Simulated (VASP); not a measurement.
A run of VASP 6.6.1:

Contents of INCAR:

```
SYSTEM = Si
  ALGO = Normal
  EDIFF = 1E-7
  ENCUT = 520
  GGA = PE
  ISIF = 2
  ISMEAR = 0
  LASPH = .True.
  LCHARG = .False.
  LREAL = .False.
  LWAVE = .False.
  NBANDS = 16
  NELM = 60
  PREC = Accurate
  SIGMA = 0.05
```

The input KPOINTS:

```
k-points
0
Gamma
  12 12 6
  0 0 0
```

File POSCAR:

```
Si
1.0
    4.1206579589      0.0000000000      0.0000000000
   -2.0603289794      3.1016755697      0.0000000000
    0.0000000000      0.0000000000      6.3646810974
Si
4
Direct
    0.3333333333      0.6666666667      0.0629320729
    0.6666666667      0.3333333333      0.5629320729
    0.3333333333      0.6666666667      0.4370679271
    0.6666666667      0.3333333333      0.9370679271
```

Potentials or basis: VASP PAW PBE potentials, release 64 (Si).

The run is started by

```sh
$ cat potpaw_PBE.64/Si/POTCAR > POTCAR
$ mpirun -np 1 vasp_std > vasp.out
```

Hardware: 1 thread of Intel(R) Xeon(R) 6975P-C (Granite Rapids) (shared host).

**Question.** Estimate the wall time of this run.

**Answer.** It took 73 s on 1 thread of Intel(R) Xeon(R) 6975P-C (Granite Rapids) (shared host), peak memory 0.29 GiB. Counts: scf iterations 14, k points 172.
